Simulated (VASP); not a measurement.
# Cr (Immm) in VASP: notebook

The runs below take Cr through single point, with PBE.

All numbers are computed with VASP 6.6.1; they aren't measurements. Logs are shortened: lines on timing, memory, paths and dates and some standing lists are left out, and cuts for length are marked.

## Step 1: The cell of the first run

It takes space group Immm (No. 71, orthorhombic). Conventional cell: a = 2.576 Å, b = 2.628 Å, c = 3.680 Å, α = 90.00°, β = 90.00°, γ = 90.00°. Cr (site symmetry mmm) has 12 Cr at 2.58 to 2.63 Å within 3.4 Å.

## Step 2: Single point, PBE (strain -0.0200 x Voigt [0, 0, 0, 0, 0, 1])

Input file INCAR:

```
SYSTEM = Cr
  PREC = Accurate
  ENCUT = 520
  EDIFF = 1E-7
  ISMEAR = 0
  SIGMA = 0.15
  LREAL = .FALSE.
  LASPH = .TRUE.
  NELM = 60
  ALGO = Fast
  ISIF = 2
  LWAVE = .FALSE.
  LCHARG = .FALSE.
  GGA = PE
  NBANDS = 12
```

Input file KPOINTS:

```
regular mesh
0
G
  22 22 22
  0 0 0
```

Input file POSCAR:

```
Cr
1.0
   -0.0184000000      1.8400000000      1.8400000000
    1.8400000000     -0.0184000000      1.8400000000
    1.8216000000      1.8216000000      0.0000000000
Cr
1
Direct
    0.0000000000      0.0000000000      0.0000000000
```

Potentials or basis: VASP PAW PBE potentials, release 64 (Cr_pv).

Started as:

```sh
$ cat potpaw_PBE.64/Cr_pv/POTCAR > POTCAR
$ mpirun -np 1 vasp_std > vasp.out
```

OUTCAR:

```text
SYSTEM = Cr
   PREC = Accurate
   ENCUT = 520
   EDIFF = 1E-7
   ISMEAR = 0
   LREAL = .FALSE.
   LASPH = .TRUE.
   NELM = 60
   ISIF = 2
   GGA = PE

 ion  position               nearest neighbor table
   1  0.000  0.000  0.000-

  LATTYP: Found a body centered orthorhombic cell.
 ALAT       =     2.5761314252
 B/A-ratio  =     1.0202020202
 C/A-ratio  =     1.4284985479

  Lattice vectors:

 A1 = (   0.0184000000,  -1.8400000000,  -1.8400000000)
 A2 = (  -0.0184000000,   1.8400000000,  -1.8400000000)
 A3 = (   1.8400000000,  -0.0184000000,   1.8400000000)

Analysis of symmetry for initial positions (statically):
=====================================================================
 Subroutine PRICEL returns:
 Original cell was already a primitive cell.

 Routine SETGRP: Setting up the symmetry group for a
 body centered orthorhombic supercell.

 Subroutine GETGRP returns: Found  8 space group operations
 (whereof  8 operations were pure point group operations)
 out of a pool of  8 trial point group operations.

The static configuration has the point symmetry D_2h.

Analysis of symmetry for dynamics (positions and initial velocities):
=====================================================================
 Subroutine PRICEL returns:
 Original cell was already a primitive cell.

 Routine SETGRP: Setting up the symmetry group for a
 body centered orthorhombic supercell.

 Subroutine GETGRP returns: Found  8 space group operations
 (whereof  8 operations were pure point group operations)
 out of a pool of  8 trial point group operations.

The dynamic configuration has the point symmetry D_2h.

 Subroutine INISYM returns: Found  8 space group operations
 (whereof  8 operations are pure point group operations),
 and found     1 'primitive' translations

----------------------------------------------------------------------------------------

                                     Primitive cell

  volume of cell :      12.4578

  direct lattice vectors                    reciprocal lattice vectors
    -0.018400000  1.840000000  1.840000000    -0.269048644  0.269048644  0.271739130
     1.840000000 -0.018400000  1.840000000     0.269048644 -0.269048644  0.271739130
     1.821600000  1.821600000  0.000000000     0.274483970  0.274483970 -0.271739130

  length of vectors
     2.602218008  2.602218008  2.576131425     0.467564435  0.467564435  0.473840748

  position of ions in fractional coordinates (direct lattice)
     0.000000000  0.000000000  0.000000000

  ion indices of the primitive-cell ions
   primitive index   ion index
                 1           1

----------------------------------------------------------------------------------------

 KPOINTS: regular mesh

Automatic generation of k-mesh.
 Grid dimensions read from file:
 generate k-points for:   22   22   22

 Generating k-lattice:

  Cartesian coordinates                     Fractional coordinates (reciprocal lattice)
    -0.012229484  0.012229484  0.012351779     0.045454545 -0.000000000  0.000000000
     0.012229484 -0.012229484  0.012351779    -0.000000000  0.045454545  0.000000000
     0.012476544  0.012476544 -0.012351779     0.000000000  0.000000000  0.045454545

  Length of vectors
     0.021252929  0.021252929  0.021538216

  Shift w.r.t. Gamma in fractional coordinates (k-lattice)
     0.000000000  0.000000000  0.000000000

 Subroutine IBZKPT returns following result:
 ===========================================

 Found   1530 irreducible k-points:

 Following reciprocal coordinates:
            Coordinates               Weight
  0.000000  0.000000  0.000000      1.000000
  0.045455 -0.000000  0.000000      4.000000
  0.090909 -0.000000  0.000000      4.000000
  0.136364  0.000000  0.000000      4.000000
  0.181818  0.000000  0.000000      4.000000
  0.227273  0.000000  0.000000      4.000000
[... 16 lines left out ...]
  0.500000  0.045455  0.000000      4.000000
 -0.454545  0.045455  0.000000      4.000000
 [... further k-points ...]
   k-points           NKPTS =   1530   k-points in BZ     NKDIM =   1530   number of bands    NBANDS=     12
   number of dos      NEDOS =    301   number of ions     NIONS =      1
   total plane-waves  NPLWV =   8000
   dimension x,y,z NGX =    20 NGY =   20 NGZ =   20
   dimension x,y,z NGXF=    40 NGYF=   40 NGZF=   40
   ions per type =               1
   NGX,Y,Z   is equivalent  to a cutoff of  12.78, 12.78, 12.91 a.u.
   NGXF,Y,Z  is equivalent  to a cutoff of  25.55, 25.55, 25.81 a.u.
 SYSTEM =  Cr
   PREC   = accura    normal or accurate (medium, high low for compatibility)
   ISTART =      0    job   : 0-new  1-cont  2-samecut
   ICHARG =      2    charge: 1-file 2-atom 10-const
   ISPIN  =      1    spin polarized calculation?
   LNONCOLLINEAR =      F non collinear calculations
   LSORBIT =      F    spin-orbit coupling
   LASPH  =      T    aspherical Exc in radial PAW
   ENCUT  =  520.0 eV  38.22 Ry    6.18 a.u.   4.84  4.84  4.79*2*pi/ulx,y,z
   NELM   =     60;   NELMIN=  2; NELMDL= -5     # of ELM steps
   EDIFF  = 0.1E-06   stopping-criterion for ELM
   LREAL  =      F    real-space projection
   EDIFFG = 0.1E-05   stopping-criterion for IOM
   NSW    =      0    number of steps for IOM
   IBRION =     -1    ionic relax: 0-MD 1-quasi-New 2-CG
   NFREE  =      0    steps in history (QN), initial steepest desc. (CG)
   ISIF   =      2    stress and relaxation
   ISYM   =      2    0-nonsym 1-usesym 2-fastsym
   POTIM  = 0.5000    time-step for ionic-motion
   TEBEG  =    0.0;   TEEND  =   0.0 temperature during run
   PSTRESS=    0.0 pullay stress
   NELECT =      12.0000    total number of electrons
   NUPDOWN=      -1.0000    fix difference up-down
   EMIN   =  10.00;   EMAX   =-10.00  energy-range for DOS
   EFERMI =   0.00;   METHOD = LEGACY
   ISMEAR =     0;   SIGMA  =   0.15  broadening in eV -4-tet -1-fermi 0-gaus
   EFERMI_NEDOS =   21; number of points for ismear=-14 and -15
   IALGO  =     68    algorithm
   IMIX   =      4    mixing-type and parameters
     AMIX     =   0.40;   BMIX     =  1.00
     AMIX_MAG =   1.60;   BMIX_MAG =  1.00
  volume/ion in A,a.u.               =      12.46        84.07
  Fermi-wavevector in a.u.,A,eV,Ry     =   1.616796  3.055301 35.566029  2.614029
  Thomas-Fermi vector in A             =   2.711325
   LORBIT       =      0    0 simple, 1 ext, 2 COOP (PROOUT), +10 PAW based schemes
   GGA     = PE    functional components
   LHFCALC =     F    Hartree Fock is set to
   AEXX    =    0.0000 exact exchange contribution
   IVDW    =     0    specifies the selected vdW correction
   LEPSILON=     F    determine dielectric tensor
   LRPA    =     F    only Hartree local field effects (RPA)
 non-spin polarized calculation
 RMM-DIIS sequential band-by-band and
 Gauss-broadening in eV      SIGMA  =   0.15
  energy-cutoff  :      520.00
  volume of cell :       12.46
 maximum number of plane-waves:       346
   NGX =  9   NGY =  9   NGZ =  9

 number of electron      11.9999993 magnetization

 Free energy of the ion-electron system (eV)
  ---------------------------------------------------
  ext. energy  EPLUGINS =         0.00000000
  ---------------------------------------------------
  free energy    TOTEN  =        -9.11424244 eV

  energy without entropy =       -9.09223250  energy(sigma->0) =       -9.10323747

 E-fermi :   9.7038     XC(G=0): -13.2270

 val. band max:        9.7028388301   @ k =   0.5000   0.0909   0.0000
 cond. band min:       9.7041886793   @ k =   0.1818   0.0455   0.1364
 fundamental gap:      0.0013498491
 Fermi energy:         9.7037521541

 k-point     1 :       0.0000    0.0000    0.0000
  band No.  band energies     occupation
      1     -32.7721      2.00000
      2     -32.7562      2.00000
      3     -32.7375      2.00000
      4       2.3603      2.00000
      5       9.1943      2.00000
      6       9.2950      1.99988
      7       9.4114      1.99415
      8      10.9450      0.00000
      9      10.9450      0.00000
     10      17.1649      0.00000
     11      29.1821      0.00000
     12      34.1561      0.00000

 k-point     2 :       0.0455   -0.0000    0.0000
  band No.  band energies     occupation
      1     -32.7840      2.00000
      2     -32.7608      2.00000
      3     -32.7394      2.00000
      4       2.4399      2.00000
      5       9.1739      2.00000
      6       9.3031      1.99984
      7       9.4370      1.98809
      8      10.9317      0.00000
      9      10.9323      0.00000
     10      17.1649      0.00000
     11      29.1911      0.00000
     12      33.4837      0.00000

 k-point     3 :       0.0909   -0.0000    0.0000
  band No.  band energies     occupation
      1     -32.8252      2.00000
      2     -32.7676      2.00000
      3     -32.7450      2.00000
      4       2.6749      2.00000
      5       9.0859      2.00000
      6       9.3544      1.99901
      7       9.5068      1.93665
      8      10.8991      0.00000
      9      10.9017      0.00000
     10      17.1648      0.00000
     11      29.1254      0.00000
     12      32.0745      0.00000

 k-point     4 :       0.1364    0.0000    0.0000
  band No.  band energies     occupation
      1     -32.8920      2.00000
      2     -32.7759      2.00000
      3     -32.7538      2.00000
      4       3.0535      2.00000
      5       8.9446      2.00000
      6       9.4336      1.98914
      7       9.5981      1.68084
      8      10.8713      0.00000
      9      10.8774      0.00000
     10      17.1647      0.00000
     11      28.6008      0.00000
     12      30.9337      0.00000

 k-point     5 :       0.1818    0.0000    0.0000
  band No.  band energies     occupation
      1     -32.9776      2.00000
      2     -32.7862      2.00000
      3     -32.7650      2.00000
      4       3.5535      2.00000
      5       8.7884      2.00000
      6       9.4985      1.94704
      7       9.6708      1.24408
      8      10.8862      0.00000
      9      10.9005      0.00000
     10      17.1645      0.00000
     11      27.3105      0.00000
     12      30.4376      0.00000
[... 228 lines left out ...]
      1     -33.3961      2.00000
      2     -32.8408      2.00000
      3     -32.8291      2.00000
      4       5.8743      2.00000
      5       9.1371      2.00000
      6       9.3665      1.99853
      7       9.4482      1.98401
      8      11.8195      0.00000
      9      11.9339      0.00000
     10      17.1602      0.00000
     11      20.0269      0.00000
     12      28.6309      0.00000

 k-point    22 :       0.4545    0.0455    0.0000
  band No.  band energies     occupation
      1     -33.4432      2.00000
      2     -32.8492      2.00000
      3     -32.8335      2.00000
      4       5.9915      2.00000
      5       9.0853      2.00000
      6       9.3827      1.99753
      7       9.8233      0.25953
      8      12.0570      0.00000
      9      12.0820      0.00000
     10      17.1563      0.00000
     11      18.9734      0.00000
     12      28.3689      0.00000

 k-point    23 :       0.5000    0.0455    0.0000
  band No.  band energies     occupation
      1     -33.4649      2.00000
      2     -32.8547      2.00000
      3     -32.8342      2.00000
      4       6.0298      2.00000
      5       9.0572      2.00000
      6       9.3479      1.99921
      7      10.1084      0.00014
      8      12.0904      0.00000
      9      12.2458      0.00000
     10      17.1516      0.00000
     11      18.4292      0.00000
     12      28.2364      0.00000

 k-point    24 :      -0.4545    0.0455    0.0000
  band No.  band energies     occupation
      1     -33.4594      2.00000
      2     -32.8568      2.00000
      3     -32.8311      2.00000
      4       6.0213      2.00000
      5       9.0673      2.00000
      6       9.3487      1.99918
      7      10.0612      0.00075
      8      12.0262      0.00000
      9      12.2507      0.00000
     10      17.1530      0.00000
     11      18.5516      0.00000
     12      28.2424      0.00000

 [... further k-points ...]

------------------------ aborting loop because EDIFF is reached ----------------------------------------

  FORCE on cell =-STRESS in cart. coord.  units (eV):
  Direction    XX          YY          ZZ          XY          YZ          ZX
  --------------------------------------------------------------------------------------
  -------------------------------------------------------------------------------------
  Total       -0.8260459     -0.8260459     -0.8092352     -0.1231344      0.0000000      0.0000000
  in kB     -106.2367415   -106.2367415   -104.0747344    -15.8361564      0.0000000      0.0000000
  external PRESSURE =    -105.5160725 kB  Pullay stress =       0.0000000 kB

 VOLUME and BASIS-vectors are now :
 -----------------------------------------------------------------------------
  energy-cutoff  :      520.00
  volume of cell :       12.46
      direct lattice vectors                 reciprocal lattice vectors
    -0.018400000  1.840000000  1.840000000    -0.269048644  0.269048644  0.271739130
     1.840000000 -0.018400000  1.840000000     0.269048644 -0.269048644  0.271739130
     1.821600000  1.821600000  0.000000000     0.274483970  0.274483970 -0.271739130

 POSITION                                       TOTAL-FORCE (eV/Angst)
 -----------------------------------------------------------------------------------
      0.00000      0.00000      0.00000         0.000000      0.000000      0.000000
 -----------------------------------------------------------------------------------
    total drift:                                0.000000     -0.000000     -0.000000

  FREE ENERGIE OF THE ION-ELECTRON SYSTEM (eV)
  ---------------------------------------------------
  free  energy   TOTEN  =        -9.1142424415 eV

  energy  without entropy=       -9.0922325028  energy(sigma->0) =       -9.10323747
```

Wall time 2.2 min (1 thread of Intel Xeon Platinum 8488C (Sapphire Rapids), shared host); peak memory 0.32 GiB.

Results:

```
Free energy            : -9.1142 eV
Pressure               : -10.6 GPa
Band gap on the k mesh : zero (band 6 reaches 12.03 eV, above the bottom of band 7 at 9.34 eV)
```

Caveat: the cell differs from its parent crystal (strain -0.0200 x Voigt [0, 0, 0, 0, 0, 1]); the run has no spin polarisation. Spin polarisation is off, so any magnetic state and its effect on volume and gap are missing.

(Continued in part 2 of 2.)
